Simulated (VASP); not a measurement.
# Si2C3 (P-6m2) in VASP: relaxation of cell and atoms with PBE

Aim: the relaxation of cell and atoms of Si2C3 with PBE.

Program: VASP 6.6.1. These are calculated values, not measurements. Logs are shortened: lines on timing, memory, paths and dates and some standing lists are left out, and cuts for length are marked.

**1. The cell of the first run**

It takes space group P-6m2 (No. 187, hexagonal). The conventional cell has a = 3.936 Å, b = 3.936 Å, c = 4.833 Å, α = 90.00°, β = 90.00°, γ = 120.00°. Si (site symmetry -6m2) has 8 C at 2.42 to 2.56 Å and 6 Si at 3.32 Å within 3.4 Å. Within 3.0 Å of Si (site symmetry -6m2) lie 9 C at 2.27 to 2.58 Å. Within 3.1 Å of C (site symmetry 3m) lie 5 C at 2.37 to 2.58 Å and 6 Si at 2.56 to 2.58 Å. Within 3.0 Å of C (site symmetry -6m2) lie 5 Si at 2.27 to 2.42 Å and 6 C at 2.58 Å.

The cell was generated, and may not be a known phase.

**2. Relaxation of cell and atoms, PBE**

File INCAR:

```
SYSTEM = Si2C3
PREC = Accurate ; ENCUT = 1300
EDIFF = 1E-7 ; ISMEAR = 0
SIGMA = 0.1 ; LREAL = .False.
LASPH = .True. ; NELM = 120
ALGO = Normal ; ISIF = 3
LWAVE = .False. ; LCHARG = .False.
GGA = PE ; IBRION = 2
NSW = 90 ; EDIFFG = -0.04
GGA_COMPAT = .False. ; NELMIN = 4
```

File KPOINTS:

```
regular mesh
0
Gamma
  6 6 4
  0 0 0
```

File POSCAR:

```
Si2C3
1.0
    3.9355298400      0.0000000000      0.0000000000
   -1.9677649200      3.4082688100      0.0000000000
    0.0000000000      0.0000000000      4.8326880300
Si C
2 3
Direct
    0.6666666700      0.3333333300      0.5000000000
    0.3333333300      0.6666666700      0.0000000000
    0.0000000000      0.0000000000      0.7454000100
    0.0000000000      0.0000000000      0.2545999900
    0.6666666700      0.3333333300      0.0000000000
```

Potentials or basis: VASP PAW PBE potentials, release 64 (Si, C_h).

Command:

```bash
$ cat potpaw_PBE.64/Si/POTCAR potpaw_PBE.64/C_h/POTCAR > POTCAR
$ mpirun -np 1 vasp_std > vasp.out
```

OUTCAR:

```text
SYSTEM = Si2C3
   PREC = Accurate
   ENCUT = 1300
   EDIFF = 1E-7
   ISMEAR = 0
   LREAL = .False.
   LASPH = .True.
   NELM = 120
   ISIF = 3
   GGA = PE
   IBRION = 2
   NSW = 90
   EDIFFG = -0.04
   NELMIN = 4

 ion  position               nearest neighbor table
   1  0.667  0.333  0.500-
   2  0.333  0.667  0.000-   5 2.27   5 2.27   5 2.27
   3  0.000  0.000  0.745-
   4  0.000  0.000  0.255-
   5  0.667  0.333  0.000-   2 2.27   2 2.27   2 2.27

  LATTYP: Found a hexagonal cell.
 ALAT       =     3.9355298400
 C/A-ratio  =     1.2279637626

  Lattice vectors:

 A1 = (   3.9355298400,   0.0000000000,   0.0000000000)
 A2 = (  -1.9677649200,   3.4082688100,   0.0000000000)
 A3 = (   0.0000000000,   0.0000000000,   4.8326880300)

Analysis of symmetry for initial positions (statically):
=====================================================================
 Subroutine PRICEL returns:
 Original cell was already a primitive cell.

 Routine SETGRP: Setting up the symmetry group for a
 hexagonal supercell.

 Subroutine GETGRP returns: Found 12 space group operations
 (whereof 12 operations were pure point group operations)
 out of a pool of 24 trial point group operations.

The static configuration has the point symmetry D_3h.

Analysis of symmetry for dynamics (positions and initial velocities):
=====================================================================
 Subroutine PRICEL returns:
 Original cell was already a primitive cell.

 Routine SETGRP: Setting up the symmetry group for a
 hexagonal supercell.

 Subroutine GETGRP returns: Found 12 space group operations
 (whereof 12 operations were pure point group operations)
 out of a pool of 24 trial point group operations.

The dynamic configuration has the point symmetry D_3h.

 Subroutine INISYM returns: Found 12 space group operations
 (whereof 12 operations are pure point group operations),
 and found     1 'primitive' translations

----------------------------------------------------------------------------------------

                                     Primitive cell

  volume of cell :      64.8225

  direct lattice vectors                    reciprocal lattice vectors
     3.935529840  0.000000000  0.000000000     0.254095393  0.146702044  0.000000000
    -1.967764920  3.408268810  0.000000000     0.000000000  0.293404087  0.000000000
     0.000000000  0.000000000  4.832688030     0.000000000  0.000000000  0.206924178

  length of vectors
     3.935529840  3.935529832  4.832688030     0.293404087  0.293404087  0.206924178

[... 85 lines left out ...]
   NSW    =     90    number of steps for IOM
   IBRION =      2    ionic relax: 0-MD 1-quasi-New 2-CG
   NFREE  =      1    steps in history (QN), initial steepest desc. (CG)
   ISIF   =      3    stress and relaxation
   ISYM   =      2    0-nonsym 1-usesym 2-fastsym
   POTIM  = 0.5000    time-step for ionic-motion
   TEBEG  =    0.0;   TEEND  =   0.0 temperature during run
   PSTRESS=    0.0 pullay stress
   NELECT =      20.0000    total number of electrons
   NUPDOWN=      -1.0000    fix difference up-down
   EMIN   =  10.00;   EMAX   =-10.00  energy-range for DOS
   EFERMI =   0.00;   METHOD = LEGACY
   ISMEAR =     0;   SIGMA  =   0.10  broadening in eV -4-tet -1-fermi 0-gaus
   EFERMI_NEDOS =   21; number of points for ismear=-14 and -15
   IALGO  =     38    algorithm
   IMIX   =      4    mixing-type and parameters
     AMIX     =   0.40;   BMIX     =  1.00
     AMIX_MAG =   1.60;   BMIX_MAG =  1.00
  volume/ion in A,a.u.               =      12.96        87.49
  Fermi-wavevector in a.u.,A,eV,Ry     =   1.106224  2.090459 16.649864  1.223731
  Thomas-Fermi vector in A             =   2.242721
   LORBIT       =      0    0 simple, 1 ext, 2 COOP (PROOUT), +10 PAW based schemes
   GGA     = PE    functional components
   LHFCALC =     F    Hartree Fock is set to
   AEXX    =    0.0000 exact exchange contribution
   IVDW    =     0    specifies the selected vdW correction
   LEPSILON=     F    determine dielectric tensor
   LRPA    =     F    only Hartree local field effects (RPA)
 conjugate gradient relaxation of ions
 non-spin polarized calculation
 Gauss-broadening in eV      SIGMA  =   0.10
  energy-cutoff  :     1300.00
  volume of cell :       64.82
 maximum number of plane-waves:      6935
 NGX is ok and might be reduce to    48

--------------------------------------- Ionic step        1  -------------------------------------------

 number of electron      20.0000000 magnetization

 Free energy of the ion-electron system (eV)
  ---------------------------------------------------
  ext. energy  EPLUGINS =         0.00000000
  ---------------------------------------------------
  free energy    TOTEN  =       -25.14172887 eV

  energy without entropy =      -25.13124903  energy(sigma->0) =      -25.13648895

------------------------ aborting loop because EDIFF is reached ----------------------------------------

  FORCE on cell =-STRESS in cart. coord.  units (eV):
  Direction    XX          YY          ZZ          XY          YZ          ZX
  --------------------------------------------------------------------------------------
  -------------------------------------------------------------------------------------
  Total      -11.9635332    -11.9635331     -5.5079607      0.0000000     -0.0000000      0.0000000
  in kB     -295.6951702   -295.6951687   -136.1368199      0.0000000     -0.0000000      0.0000000
  external PRESSURE =    -242.5090529 kB  Pullay stress =       0.0000000 kB
[... 817 lines left out ...]
      1     -10.1282      2.00000
      2      -4.3172      2.00000
      3      -4.2228      2.00000
      4      -2.7304      2.00000
      5      -1.4134      2.00000
      6      -0.8317      2.00000
      7       0.4112      2.00000
      8       2.6342      2.00000
      9       3.8823      2.00000
     10       4.4288      2.00000
     11       5.7727      0.01901
     12       8.2804      0.00000
     13      12.9655      0.00000
     14      12.9832      0.00000

[... ionic steps 4 to 24 ...]

--------------------------------------- Ionic step       25  -------------------------------------------

 number of electron      20.0000001 magnetization

------------------------ aborting loop because EDIFF is reached ----------------------------------------
[... 73 lines left out ...]
--------------------------------------- Ionic step       27  -------------------------------------------

 number of electron      20.0000001 magnetization

 Free energy of the ion-electron system (eV)
  ---------------------------------------------------
  ext. energy  EPLUGINS =         0.00000000
  ---------------------------------------------------
  free energy    TOTEN  =       -33.02608250 eV

  energy without entropy =      -33.00752846  energy(sigma->0) =      -33.01680548

 E-fermi :   5.2573     XC(G=0):  -9.9666

 val. band max:        5.2428642257   @ k =   0.3333   0.1667   0.2500
 cond. band min:       5.2652070943   @ k =   0.3333   0.1667   0.5000
 fundamental gap:      0.0223428687
 Fermi energy:         5.2573156717
[... 387 lines left out ...]
  FREE ENERGIE OF THE ION-ELECTRON SYSTEM (eV)
  ---------------------------------------------------
  free  energy   TOTEN  =       -33.0260825040 eV

  energy  without entropy=      -33.0075284622  energy(sigma->0) =      -33.01680548

 reached required accuracy - stopping structural energy minimisation
```

OSZICAR:

```text
N       E                     dE             d eps       ncg     rms          rms(c)
DAV:   1     0.880048248610E+02    0.88005E+02   -0.14820E+04   588   0.256E+03
DAV:   2    -0.162546259404E+02   -0.10426E+03   -0.10124E+03   754   0.252E+02
DAV:   3    -0.256567618857E+02   -0.94021E+01   -0.90870E+01   868   0.677E+01
[... 313 lines left out ...]
DAV:   4    -0.330260831621E+02    0.45250E-05   -0.78761E-05   762   0.651E-02    0.113E-02
DAV:   5    -0.330260817893E+02    0.13728E-05   -0.66368E-06   780   0.200E-02    0.677E-03
DAV:   6    -0.330260823545E+02   -0.56522E-06   -0.15322E-06   804   0.930E-03    0.203E-03
DAV:   7    -0.330260825216E+02   -0.16710E-06   -0.37590E-07   672   0.418E-03    0.949E-04
DAV:   8    -0.330260825040E+02    0.17564E-07   -0.30515E-08   324   0.123E-03
  27 F= -.33026083E+02 E0= -.33016805E+02  d E =-.154937E-02
```

CONTCAR:

```text
Si2C3
   1.00000000000000
     3.0755208170689046   -0.0000000000000000   -0.0000000000000000
    -1.5377604085344523    2.6634791545176975    0.0000000000000000
     0.0000000000000000    0.0000000000000000    7.8063790836146598
  Si              C
     2     3
Direct
     0.6666666699999979    0.3333333300000021    0.5000000000000000
     0.3333333300000021    0.6666666699999979    0.0000000000000000
     0.0000000000000000    0.0000000000000000    0.5999209398993343
     0.0000000000000000    0.0000000000000000    0.4000790601006659
     0.6666666699999979    0.3333333300000021    0.0000000000000000

  0.00000000E+00  0.00000000E+00  0.00000000E+00
  0.00000000E+00  0.00000000E+00  0.00000000E+00
  0.00000000E+00  0.00000000E+00  0.00000000E+00
  0.00000000E+00  0.00000000E+00  0.00000000E+00
  0.00000000E+00  0.00000000E+00  0.00000000E+00
```

It took 14 min on 1 thread of Intel Xeon 6975P-C (Granite Rapids), shared host; peak memory 0.43 GiB.

Results:

```yaml
Free_energy: -33.0261 eV
Relaxed_volume: 12.79 Å³/atom
Relaxed_cell: a = 3.076 Å, b = 3.076 Å, c = 7.806 Å, α = 90.00°, β = 90.00°, γ = 120.00°
Space_group_after_relaxing_to_0.1_Å: P-6m2 (No. 187)
Pressure_after_relaxing: 0.3 GPa
Largest_force_after_relaxing: 0.029 eV/Å
Band_gap_on_the_k_mesh: zero (bands 10 and 11 overlap by 2.34 eV)
```

Forces on the atoms (eV/Å):
```
Si   0.000  0.000  0.000
Si   0.000  0.000  0.000
C    0.000  0.000  0.029
C    0.000  0.000 -0.029
C    0.000  0.000  0.000
```

Final structure:
```
CELL_PARAMETERS angstrom
3.07552 0.00000 0.00000
-1.53776 2.66348 0.00000
0.00000 0.00000 7.80638
ATOMIC_POSITIONS crystal
Si 0.66667 0.33333 0.50000
Si 0.33333 0.66667 0.00000
C 0.00000 0.00000 0.59992
C 0.00000 0.00000 0.40008
C 0.66667 0.33333 0.00000
```

Caveat: a cell axis changed by over 15 % at a fixed basis, so the end point is rough.

The gap in the log of VASP goes by the Fermi energy; the results here count the filled bands.